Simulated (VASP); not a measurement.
# BN (F-43m) in VASP: notebook, part 2 of 3

VASP 6.6.1. Earlier steps stand in the parts before.

## 3. Single point, PBE

INCAR

```
SYSTEM = BN
ALGO = Normal
EDIFF = 1E-6
ENCUT = 600
GGA = PE
GGA_COMPAT = .FALSE.
ISIF = 2
ISMEAR = 0
LASPH = .TRUE.
LCHARG = .TRUE.
LELF = .TRUE.
LREAL = .FALSE.
LVHAR = .TRUE.
LWAVE = .FALSE.
NBANDS = 16
NELM = 120
PREC = Accurate
SIGMA = 0.02
```

KPOINTS

```
k-points
0
G
  10 6 10
  0 0 0
```

POSCAR

```
BN
1.0
    2.5630169028      0.0000000000      0.0000000000
    0.0000000000      3.6246532646      0.0000000000
    0.0000000000      0.0000000000      2.5630169028
B N
2 2
Direct
    0.0000000000      0.0000000000      0.0000000000
    0.5000000000      0.5000000000      0.5000000000
    0.0000000000      0.2500000000      0.5000000000
    0.5000000000      0.7500000000      0.0000000000
```

Potentials or basis: VASP PAW PBE potentials, release 64 (B, N).

On the command line:

```bash
> cat potpaw_PBE.64/B/POTCAR potpaw_PBE.64/N/POTCAR > POTCAR
> mpirun -np 1 vasp_std > vasp.out
```

OUTCAR:

```text
SYSTEM = BN
   EDIFF = 1E-6
   ENCUT = 600
   GGA = PE
   ISIF = 2
   ISMEAR = 0
   LASPH = .TRUE.
   LREAL = .FALSE.
   NELM = 120
   PREC = Accurate

 ion  position               nearest neighbor table
   1  0.000  0.000  0.000-   3 1.57   4 1.57   3 1.57   4 1.57
   2  0.500  0.500  0.500-   3 1.57   4 1.57   4 1.57   3 1.57
   3  0.000  0.250  0.500-   1 1.57   2 1.57   1 1.57   2 1.57
   4  0.500  0.750  0.000-   1 1.57   2 1.57   2 1.57   1 1.57

  LATTYP: Found a simple tetragonal cell.
 ALAT       =     2.5630169028
 C/A-ratio  =     1.4142135624

  Lattice vectors:

 A1 = (  -2.5630169028,   0.0000000000,   0.0000000000)
 A2 = (   0.0000000000,   0.0000000000,   2.5630169028)
 A3 = (   0.0000000000,   3.6246532646,   0.0000000000)

Analysis of symmetry for initial positions (statically):
=====================================================================
 Subroutine PRICEL returns following result:

  LATTYP: Found a face centered cubic cell.
 ALAT       =     3.6246532646

  Lattice vectors:

 A1 = (  -1.2815084514,   1.8123266323,   1.2815084514)
 A2 = (  -0.0000000000,   0.0000000000,   2.5630169028)
 A3 = (   1.2815084514,   1.8123266323,   1.2815084514)

   2 primitive cells build up your supercell.

 Routine SETGRP: Setting up the symmetry group for a
 simple tetragonal supercell.

 Subroutine GETGRP returns: Found  8 space group operations
 (whereof  8 operations were pure point group operations)
 out of a pool of 16 trial point group operations.

The static configuration has the point symmetry D_2d.

Analysis of symmetry for dynamics (positions and initial velocities):
=====================================================================
 Subroutine PRICEL returns following result:

  LATTYP: Found a face centered cubic cell.
 ALAT       =     3.6246532646

  Lattice vectors:

 A1 = (  -1.2815084514,   1.8123266323,   1.2815084514)
 A2 = (  -0.0000000000,   0.0000000000,   2.5630169028)
 A3 = (   1.2815084514,   1.8123266323,   1.2815084514)

   2 primitive cells build up your supercell.

 Routine SETGRP: Setting up the symmetry group for a
 simple tetragonal supercell.

 Subroutine GETGRP returns: Found  8 space group operations
 (whereof  8 operations were pure point group operations)
 out of a pool of 16 trial point group operations.

The dynamic configuration has the point symmetry D_2d.

 Subroutine INISYM returns: Found  8 space group operations
 (whereof  8 operations are pure point group operations),
 and found     2 'primitive' translations

----------------------------------------------------------------------------------------

                                     Primitive cell

  volume of cell :      11.9053

  direct lattice vectors                    reciprocal lattice vectors
    -1.281508451  1.812326632  1.281508451    -0.390165199  0.275888458 -0.000000000
    -0.000000000  0.000000000  2.563016903     0.000000000 -0.275888458  0.390165199
     1.281508451  1.812326632  1.281508451     0.390165199  0.275888458  0.000000000

  length of vectors
[... 34 lines left out ...]

 Found     84 irreducible k-points:

 Following reciprocal coordinates:
            Coordinates               Weight
  0.000000  0.000000  0.000000      1.000000
  0.100000  0.000000  0.000000      4.000000
  0.200000  0.000000  0.000000      4.000000
  0.300000  0.000000  0.000000      4.000000
  0.400000  0.000000  0.000000      4.000000
  0.500000  0.000000  0.000000      2.000000
[... 16 lines left out ...]
  0.400000  0.500000  0.000000      4.000000
  0.500000  0.500000  0.000000      2.000000
 [... further k-points ...]
   k-points           NKPTS =     84   k-points in BZ     NKDIM =     84   number of bands    NBANDS=     16
   number of dos      NEDOS =    301   number of ions     NIONS =      4
   total plane-waves  NPLWV =  12000
   dimension x,y,z NGX =    20 NGY =   30 NGZ =   20
   dimension x,y,z NGXF=    40 NGYF=   60 NGZF=   40
   ions per type =               2   2
   NGX,Y,Z   is equivalent  to a cutoff of  12.97, 13.76, 12.97 a.u.
   NGXF,Y,Z  is equivalent  to a cutoff of  25.95, 27.52, 25.95 a.u.
 SYSTEM =  BN
   PREC   = accura    normal or accurate (medium, high low for compatibility)
   ISTART =      0    job   : 0-new  1-cont  2-samecut
   ICHARG =      2    charge: 1-file 2-atom 10-const
   ISPIN  =      1    spin polarized calculation?
   LNONCOLLINEAR =      F non collinear calculations
   LSORBIT =      F    spin-orbit coupling
   LASPH  =      T    aspherical Exc in radial PAW
   ENCUT  =  600.0 eV  44.10 Ry    6.64 a.u.   5.12  7.24  5.12*2*pi/ulx,y,z
   NELM   =    120;   NELMIN=  2; NELMDL= -5     # of ELM steps
   EDIFF  = 0.1E-05   stopping-criterion for ELM
   LREAL  =      F    real-space projection
   EDIFFG = 0.1E-04   stopping-criterion for IOM
   NSW    =      0    number of steps for IOM
   IBRION =     -1    ionic relax: 0-MD 1-quasi-New 2-CG
   NFREE  =      0    steps in history (QN), initial steepest desc. (CG)
   ISIF   =      2    stress and relaxation
   ISYM   =      2    0-nonsym 1-usesym 2-fastsym
   POTIM  = 0.5000    time-step for ionic-motion
   TEBEG  =    0.0;   TEEND  =   0.0 temperature during run
   PSTRESS=    0.0 pullay stress
   NELECT =      16.0000    total number of electrons
   NUPDOWN=      -1.0000    fix difference up-down
   EMIN   =  10.00;   EMAX   =-10.00  energy-range for DOS
   EFERMI =   0.00;   METHOD = LEGACY
   ISMEAR =     0;   SIGMA  =   0.02  broadening in eV -4-tet -1-fermi 0-gaus
   EFERMI_NEDOS =   21; number of points for ismear=-14 and -15
   IALGO  =     38    algorithm
   IMIX   =      4    mixing-type and parameters
     AMIX     =   0.40;   BMIX     =  1.00
     AMIX_MAG =   1.60;   BMIX_MAG =  1.00
  volume/ion in A,a.u.               =       5.95        40.17
  Fermi-wavevector in a.u.,A,eV,Ry     =   1.433920  2.709717 27.975313  2.056128
  Thomas-Fermi vector in A             =   2.553386
   LORBIT       =      0    0 simple, 1 ext, 2 COOP (PROOUT), +10 PAW based schemes
   GGA     = PE    functional components
   LHFCALC =     F    Hartree Fock is set to
   AEXX    =    0.0000 exact exchange contribution
   IVDW    =     0    specifies the selected vdW correction
   LEPSILON=     F    determine dielectric tensor
   LRPA    =     F    only Hartree local field effects (RPA)
 non-spin polarized calculation
 Gauss-broadening in eV      SIGMA  =   0.02
  energy-cutoff  :      600.00
  volume of cell :       23.81
 maximum number of plane-waves:       830
   NGX = 11   NGY = 15   NGZ = 11

 number of electron      16.0000001 magnetization

 Free energy of the ion-electron system (eV)
  ---------------------------------------------------
  ext. energy  EPLUGINS =         0.00000000
  ---------------------------------------------------
  free energy    TOTEN  =       -34.90921684 eV

  energy without entropy =      -34.90921684  energy(sigma->0) =      -34.90921684

 E-fermi :   7.4188     XC(G=0): -12.7827

 val. band max:        7.3042952247   @ k =   0.0000   0.0000   0.0000
 cond. band min:      11.7553081746   @ k =   0.5000   0.0000   0.5000
 fundamental gap:      4.4510129499
 Fermi energy:         7.4187654161

 k-point     1 :       0.0000    0.0000    0.0000
  band No.  band energies     occupation
      1     -12.8358      2.00000
      2      -7.3014      2.00000
      3      -1.5592      2.00000
      4       2.4397      2.00000
      5       2.4397      2.00000
      6       7.3043      2.00000
[... 433 lines left out ...]
      3      -3.3129      2.00000
      4      -3.3129      2.00000
      5       5.3792      2.00000
      6       5.3792      2.00000
[... 8 lines left out ...]
     15      22.4794      0.00000
     16      22.4794      0.00000

 [... further k-points ...]

------------------------ aborting loop because EDIFF is reached ----------------------------------------

  FORCE on cell =-STRESS in cart. coord.  units (eV):
  Direction    XX          YY          ZZ          XY          YZ          ZX
  --------------------------------------------------------------------------------------
  -------------------------------------------------------------------------------------
  Total       -0.0021986     -0.0021346     -0.0021986      0.0000000      0.0000000      0.0000000
  in kB       -0.1479383     -0.1436311     -0.1479383      0.0000000      0.0000000      0.0000000
  external PRESSURE =      -0.1465026 kB  Pullay stress =       0.0000000 kB

 VOLUME and BASIS-vectors are now :
 -----------------------------------------------------------------------------
  energy-cutoff  :      600.00
  volume of cell :       23.81
      direct lattice vectors                 reciprocal lattice vectors
     2.563016903  0.000000000  0.000000000     0.390165199  0.000000000  0.000000000
     0.000000000  3.624653265  0.000000000     0.000000000  0.275888458  0.000000000
     0.000000000  0.000000000  2.563016903     0.000000000  0.000000000  0.390165199

 POSITION                                       TOTAL-FORCE (eV/Angst)
 -----------------------------------------------------------------------------------
      0.00000      0.00000      0.00000         0.000000      0.000000      0.000000
      1.28151      1.81233      1.28151         0.000000      0.000000      0.000000
      0.00000      0.90616      1.28151         0.000000     -0.000000     -0.000000
      1.28151      2.71849      0.00000        -0.000000     -0.000000      0.000000
 -----------------------------------------------------------------------------------
    total drift:                                0.000000     -0.000000     -0.000000

  FREE ENERGIE OF THE ION-ELECTRON SYSTEM (eV)
  ---------------------------------------------------
  free  energy   TOTEN  =       -34.9092168398 eV

  energy  without entropy=      -34.9092168398  energy(sigma->0) =      -34.90921684
```

stdout:

```text
POSCAR found type information on POSCAR B N
 POSCAR found :  2 types and       4 ions
 scaLAPACK will be used
 LDA part: xc-table for (Slater+PW92), standard interpolation
 POSCAR, INCAR and KPOINTS ok, starting setup
 FFT: planning ... GRIDC
 FFT: planning ... GRID_SOFT
 FFT: planning ... GRID
 WAVECAR not read
 entering main loop
```

Run time: 23 s. Hardware: 1 thread of Intel Xeon (Emerald Rapids), shared host; peak memory 0.15 GiB.

What came out:

- Free energy: -34.9092 eV
- Pressure: 0.0 GPa
- Band gap on the k mesh: 4.45 eV

## 4. Single point, PBE

INCAR

```
PREC     = Accurate       # precision mode
ENCUT    = 600            # plane-wave cutoff, eV
EDIFF    = 1E-6           # SCF threshold, eV
ISMEAR   = 0              # smearing method
SIGMA    = 0.02           # smearing width, eV
LREAL    = False          # projectors in reciprocal space
LASPH    = True           # aspherical terms in the spheres
NELM     = 120            # most SCF steps
ALGO     = Normal         # electronic algorithm
ISIF     = 2              # what is computed and relaxed
LWAVE    = False          # write WAVECAR
LCHARG   = False          # write CHGCAR
GGA      = PE             # functional
NBANDS   = 16             # bands
GGA_COMPAT= False
```

KPOINTS

```
regular mesh
0
Gamma
  10 6 10
```

POSCAR is that of step 3.

On the command line:

```bash
> cat potpaw_PBE.64/B/POTCAR potpaw_PBE.64/N/POTCAR > POTCAR
> mpirun -np 1 vasp_std > vasp.out
```

Wall time 22 s (1 thread of Intel Xeon (Emerald Rapids), shared host); peak memory 0.15 GiB.

It converged, with:

```
Free energy            : -34.9092 eV
Pressure               : 0.0 GPa
Band gap on the k mesh : 4.45 eV
```

Levels at points of the mesh, in eV from the valence-band top:
```csv
k point,band 4,band 5,band 6,band 7,band 8,band 9,band 10,band 11,band 12,band 13
"(0.00, 0.00, 0.00)",-4.86,-4.86,0.00,0.00,0.00,4.45,8.78,8.78,8.78,9.19
"(0.50, 0.00, 0.00)",-7.53,-5.55,-5.55,-2.08,-2.08,9.68,9.68,12.10,12.10,12.78
"(0.00, 0.50, 0.00)",-3.97,-2.99,-2.99,-2.99,-2.99,6.76,6.76,11.47,11.47,13.36
"(0.50, 0.50, 0.00)",-10.62,-1.93,-1.93,-1.93,-1.93,10.04,10.04,10.66,10.66,10.66
"(0.50, 0.00, 0.50)",-8.86,-4.86,-4.86,-4.86,-4.86,4.45,4.45,9.19,9.19,17.80
"(0.50, 0.50, 0.50)",-7.55,-6.90,-6.90,-6.45,-6.45,9.56,9.56,13.21,13.21,14.46
```

A k mesh can miss the band edges.

(Continued in part 3 of 3.)
